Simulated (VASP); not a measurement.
# ZnO in VASP: notebook

ZnO is run at these levels: PBE+D3(BJ); tasks: single point.

All numbers are computed with VASP 6.6.1; they aren't measurements. Logs are shortened: lines on timing, memory, paths and dates and some standing lists are left out, and cuts for length are marked.

### 1 The cell of the first run

The cell holds a slab with vacuum, 2 atoms: a = 3.361 Å, b = 3.361 Å, c = 28.000 Å, α = 90.00°, β = 90.00°, γ = 120.00°.

### 2 Single point, PBE+D3(BJ)

Contents of INCAR:

```
PREC = Accurate
ENCUT = 520
EDIFF = 1E-6
ISMEAR = 0
SIGMA = 0.02
LREAL = False
LASPH = True
NELM = 120
ALGO = Normal
ISIF = 2
LWAVE = False
LCHARG = False
LDIPOL = True
IDIPOL = 3
DIPOL = 0.5 0.5 0.500
GGA = PE
IVDW = 12
NBANDS = 16
GGA_COMPAT = False
NELMDL = -8
```

Contents of KPOINTS:

```
regular mesh
0
Gamma
  9 9 1
```

Contents of POSCAR:

```
ZnO
1.0
    3.3610000000      0.0000000000      0.0000000000
   -1.6805000000      2.9107113821      0.0000000000
    0.0000000000      0.0000000000     28.0000000000
Zn O
1 1
Direct
    0.3333333333      0.6666666667      0.5000000000
    0.6666666667      0.3333333333      0.5000000000
```

Potentials or basis: VASP PAW PBE potentials, release 64 (Zn, O).

On the command line:

```console
$ cat potpaw_PBE.64/Zn/POTCAR potpaw_PBE.64/O/POTCAR > POTCAR
$ mpirun -np 1 vasp_std > vasp.out
```

OUTCAR:

```text
PREC = Accurate
   ENCUT = 520
   EDIFF = 1E-6
   ISMEAR = 0
   LREAL = False
   LASPH = True
   NELM = 120
   ISIF = 2
   GGA = PE
   IVDW = 12
   NELMDL = -8
 IVDW          = 12

 ion  position               nearest neighbor table
   1  0.333  0.667  0.500-   2 1.94   2 1.94   2 1.94
   2  0.667  0.333  0.500-   1 1.94   1 1.94   1 1.94

  LATTYP: Found a hexagonal cell.
 ALAT       =     3.3610000000
 C/A-ratio  =     8.3308539125

  Lattice vectors:

 A1 = (   3.3610000000,   0.0000000000,   0.0000000000)
 A2 = (  -1.6805000000,   2.9107113821,   0.0000000000)
 A3 = (   0.0000000000,   0.0000000000,  28.0000000000)

Analysis of symmetry for initial positions (statically):
=====================================================================
 Subroutine PRICEL returns:
 Original cell was already a primitive cell.

 Routine SETGRP: Setting up the symmetry group for a
 hexagonal supercell.

 Subroutine GETGRP returns: Found 12 space group operations
 (whereof 12 operations were pure point group operations)
 out of a pool of 24 trial point group operations.

The static configuration has the point symmetry D_3h.

Analysis of symmetry for dynamics (positions and initial velocities):
=====================================================================
 Subroutine PRICEL returns:
 Original cell was already a primitive cell.

 Routine SETGRP: Setting up the symmetry group for a
 hexagonal supercell.

 Subroutine GETGRP returns: Found 12 space group operations
 (whereof 12 operations were pure point group operations)
 out of a pool of 24 trial point group operations.

The dynamic configuration has the point symmetry D_3h.

 Subroutine INISYM returns: Found 12 space group operations
 (whereof 12 operations are pure point group operations),
 and found     1 'primitive' translations

----------------------------------------------------------------------------------------

                                     Primitive cell

  volume of cell :     273.9212

  direct lattice vectors                    reciprocal lattice vectors
     3.361000000  0.000000000  0.000000000     0.297530497  0.171779312  0.000000000
    -1.680500000  2.910711382  0.000000000     0.000000000  0.343558625  0.000000000
     0.000000000  0.000000000 28.000000000     0.000000000  0.000000000  0.035714286

  length of vectors
     3.361000000  3.361000000 28.000000000     0.343558625  0.343558625  0.035714286

  position of ions in fractional coordinates (direct lattice)
[... 72 lines left out ...]
   ISIF   =      2    stress and relaxation
   ISYM   =      2    0-nonsym 1-usesym 2-fastsym
   POTIM  = 0.5000    time-step for ionic-motion
   TEBEG  =    0.0;   TEEND  =   0.0 temperature during run
   PSTRESS=    0.0 pullay stress
   NELECT =      18.0000    total number of electrons
   NUPDOWN=      -1.0000    fix difference up-down
   EMIN   =  10.00;   EMAX   =-10.00  energy-range for DOS
   EFERMI =   0.00;   METHOD = LEGACY
   ISMEAR =     0;   SIGMA  =   0.02  broadening in eV -4-tet -1-fermi 0-gaus
   EFERMI_NEDOS =   21; number of points for ismear=-14 and -15
   IALGO  =     38    algorithm
   IMIX   =      4    mixing-type and parameters
     AMIX     =   0.40;   BMIX     =  1.00
     AMIX_MAG =   1.60;   BMIX_MAG =  1.00
  volume/ion in A,a.u.               =     136.96       924.26
  Fermi-wavevector in a.u.,A,eV,Ry     =   0.660628  1.248406  5.937985  0.436430
  Thomas-Fermi vector in A             =   1.733135
   LORBIT       =      0    0 simple, 1 ext, 2 COOP (PROOUT), +10 PAW based schemes
   GGA     = PE    functional components
   LHFCALC =     F    Hartree Fock is set to
   AEXX    =    0.0000 exact exchange contribution
   IVDW    =    12    specifies the selected vdW correction
   LEPSILON=     F    determine dielectric tensor
   LRPA    =     F    only Hartree local field effects (RPA)
 non-spin polarized calculation
 Gauss-broadening in eV      SIGMA  =   0.02
  energy-cutoff  :      520.00
  volume of cell :      273.92
 maximum number of plane-waves:      7393
 NGX is ok and might be reduce to    28
   NGX = 13   NGY = 13   NGZ =105

 dipolmoment           0.000000      0.000000      0.000000 electrons x Angstroem

 number of electron      18.0000001 magnetization

 dipolmoment           0.000000      0.000000     -0.000000 electrons x Angstroem

 Free energy of the ion-electron system (eV)
  ---------------------------------------------------
  ext. energy  EPLUGINS =         0.00000000
  ---------------------------------------------------
  free energy    TOTEN  =        -8.44165698 eV

  energy without entropy =       -8.44165698  energy(sigma->0) =       -8.44165698

 E-fermi :  -4.7457     XC(G=0):  -1.4364

 val. band max:       -4.9011413348   @ k =   0.0000   0.0000   0.0000
 cond. band min:      -3.2813517925   @ k =   0.0000   0.0000   0.0000
 fundamental gap:      1.6197895422
 Fermi energy:        -4.7457494882

 k-point     1 :       0.0000    0.0000    0.0000
  band No.  band energies     occupation
      1     -21.8608      2.00000
      2     -10.6583      2.00000
      3     -10.6583      2.00000
      4      -9.5736      2.00000
      5      -9.5382      2.00000
      6      -9.5382      2.00000
[... 205 lines left out ...]
      3      -9.9258      2.00000
      4      -9.6416      2.00000
      5      -9.6254      2.00000
      6      -8.9599      2.00000
[... 8 lines left out ...]
     15       5.8918      0.00000
     16       6.3450      0.00000

------------------------ aborting loop because EDIFF is reached ----------------------------------------

 vacuum level on the upper side and lower side of the slab       (xc-potential included)        -0.009        -0.009

 Edisp (eV)   -0.15427

 E8    (eV) :    -0.0622

  FORCE on cell =-STRESS in cart. coord.  units (eV):
  Direction    XX          YY          ZZ          XY          YZ          ZX
  --------------------------------------------------------------------------------------
  -------------------------------------------------------------------------------------
  Total      -1.88990    -1.88990    -0.02252     0.00000     0.00000     0.00000
  in kB     -11.05409   -11.05409    -0.13171     0.00000     0.00000     0.00000
  external pressure =       -7.41 kB  Pullay stress =        0.00 kB

 VOLUME and BASIS-vectors are now :
 -----------------------------------------------------------------------------
  energy-cutoff  :      520.00
  volume of cell :      273.92
      direct lattice vectors                 reciprocal lattice vectors
     3.361000000  0.000000000  0.000000000     0.297530497  0.171779312  0.000000000
    -1.680500000  2.910711382  0.000000000     0.000000000  0.343558625  0.000000000
     0.000000000  0.000000000 28.000000000     0.000000000  0.000000000  0.035714286

 POSITION                                       TOTAL-FORCE (eV/Angst)
 -----------------------------------------------------------------------------------
     -0.00000      1.94047     14.00000        -0.000000      0.000000      0.000000
      1.68050      0.97024     14.00000         0.000000     -0.000000      0.000000
 -----------------------------------------------------------------------------------
    total drift:                               -0.000004      0.000002     -0.000000

  FREE ENERGIE OF THE ION-ELECTRON SYSTEM (eV)
  ---------------------------------------------------
  free  energy   TOTEN  =        -8.5959247517 eV

  energy  without entropy=       -8.5959247517  energy(sigma->0) =       -8.59592475

 vacuum level on the upper side and lower side of the slab         0.547         0.547
```

OSZICAR:

```text
N       E                     dE             d eps       ncg     rms          rms(c)
DAV:   1     0.112695883304E+03    0.11270E+03   -0.65679E+03   392   0.810E+02
DAV:   2     0.863733411785E+01   -0.10406E+03   -0.96116E+02   504   0.187E+02
DAV:   3    -0.101612939327E+02   -0.18799E+02   -0.18692E+02   416   0.804E+01
[... 18 lines left out ...]
DAV:  22    -0.844164342348E+01   -0.16018E-04   -0.75756E-07   352   0.560E-03    0.576E-04
DAV:  23    -0.844165139122E+01   -0.79677E-05   -0.29557E-07   360   0.642E-03    0.822E-04
DAV:  24    -0.844165507065E+01   -0.36794E-05   -0.22083E-07   336   0.423E-03    0.554E-04
DAV:  25    -0.844165664798E+01   -0.15773E-05   -0.50597E-08   328   0.267E-03    0.104E-04
DAV:  26    -0.844165698396E+01   -0.33598E-06   -0.13942E-08   352   0.107E-03
   1 F= -.85959248E+01 E0= -.85959248E+01  d E =-.169062E-29
```

stdout:

```text
POSCAR found type information on POSCAR ZnO
 POSCAR found :  2 types and       2 ions
 scaLAPACK will be used
 LDA part: xc-table for (Slater+PW92), standard interpolation
 POSCAR, INCAR and KPOINTS ok, starting setup
 FFT: planning ... GRIDC
 FFT: planning ... GRID_SOFT
 FFT: planning ... GRID
 WAVECAR not read
 entering main loop
```

It took 2 min on 1 thread of Intel Xeon (Emerald Rapids), shared host; peak memory 0.39 GiB.

What came out:

| Item | Value |
| --- | --- |
| Free energy | -8.5959 eV |
| Band gap on the k mesh | 1.62 eV |
| Dispersion energy per atom | -0.077 eV |

### 3 Single point, PBE+D3(BJ)

This run uses another cell than the first one.

Contents of INCAR:

```
  PREC = Accurate
  ENCUT = 520
  EDIFF = 1E-6
  ISMEAR = 0
  SIGMA = 0.02
  LREAL = False
  LASPH = True
  NELM = 120
  ALGO = Normal
  ISIF = 2
  LWAVE = False
  LCHARG = False
  LDIPOL = True
  IDIPOL = 3
  DIPOL = 0.5 0.5 0.500
  GGA = PE
  IVDW = 12
  NBANDS = 16
  GGA_COMPAT = False
  NELMDL = -8
```

Contents of KPOINTS:

```
Automatic mesh
0
Gamma
  9 9 1
```

Contents of POSCAR:

```
ZnO
1.0
    3.2340000000      0.0000000000      0.0000000000
   -1.6170000000      2.8007261558      0.0000000000
    0.0000000000      0.0000000000     28.0000000000
Zn O
1 1
Direct
    0.3333333333      0.6666666667      0.5000000000
    0.6666666667      0.3333333333      0.5000000000
```

Potentials or basis: VASP PAW PBE potentials, release 64 (Zn, O).

On the command line:

```console
$ cat potpaw_PBE.64/Zn/POTCAR potpaw_PBE.64/O/POTCAR > POTCAR
$ mpirun -np 1 vasp_std > vasp.out
```

Wall time 78 s (1 thread of Intel Xeon 8481C, shared host); peak memory 0.36 GiB.

It converged, with:

| Quantity | Value |
| --- | --- |
| Free energy | -8.6233 eV |
| Band gap on the k mesh | 1.66 eV |
| Dispersion energy per atom | -0.084 eV |

Levels at points of the mesh, in eV from the valence-band top:
```
           k point  band 5  band 6  band 7  band 8  band 9  band 10  band 11  band 12  band 13  band 14
(0.00, 0.00, 0.00)   -4.84   -4.84   -2.81    0.00    0.00     1.66     4.31     4.95     5.23     5.29
```

### 4 Single point, PBE+D3(BJ)

This run uses another cell than the first one.

Contents of INCAR:

```
SYSTEM = ZnO
ALGO = Normal
DIPOL = 0.5 0.5 0.500
EDIFF = 1E-6
ENCUT = 520
GGA = PE
GGA_COMPAT = .FALSE.
IDIPOL = 3
ISIF = 2
ISMEAR = 0
IVDW = 12
LASPH = .TRUE.
LCHARG = .TRUE.
LDIPOL = .TRUE.
LELF = .TRUE.
LREAL = .FALSE.
LVACPOTAV = .TRUE.
LVHAR = .TRUE.
LWAVE = .FALSE.
NBANDS = 16
NELM = 120
NELMDL = -8
PREC = Accurate
SIGMA = 0.02
```

Contents of KPOINTS:

```
k-points
0
G
  9 9 1
  0 0 0
```

Contents of POSCAR:

```
ZnO
1.0
    3.1920000000      0.0000000000      0.0000000000
   -1.5960000000      2.7643530889      0.0000000000
    0.0000000000      0.0000000000     28.0000000000
Zn O
1 1
Direct
    0.3333333333      0.6666666667      0.5000000000
    0.6666666667      0.3333333333      0.5000000000
```

On the command line:

```console
$ cat potpaw_PBE.64/Zn/POTCAR potpaw_PBE.64/O/POTCAR > POTCAR
$ mpirun -np 1 vasp_std > vasp.out
```

Run time: 1.7 min. Hardware: 1 thread of AMD EPYC (Zen 3), shared host; peak memory 0.33 GiB.

The run converged. Its results:

```
Free energy                : -8.5726 eV
Band gap on the k mesh     : 1.65 eV
Dispersion energy per atom : -0.086 eV
```

Levels at points of the mesh, in eV from the valence-band top:
| k point | band 5 | band 6 | band 7 | band 8 | band 9 | band 10 | band 11 | band 12 | band 13 | band 14 |
| --- | --- | --- | --- | --- | --- | --- | --- | --- | --- | --- |
| (0.00, 0.00, 0.00) | -4.93 | -4.93 | -3.10 | 0.00 | 0.00 | 1.65 | 4.17 | 4.80 | 5.08 | 5.14 |

(Continued in part 2 of 2.)
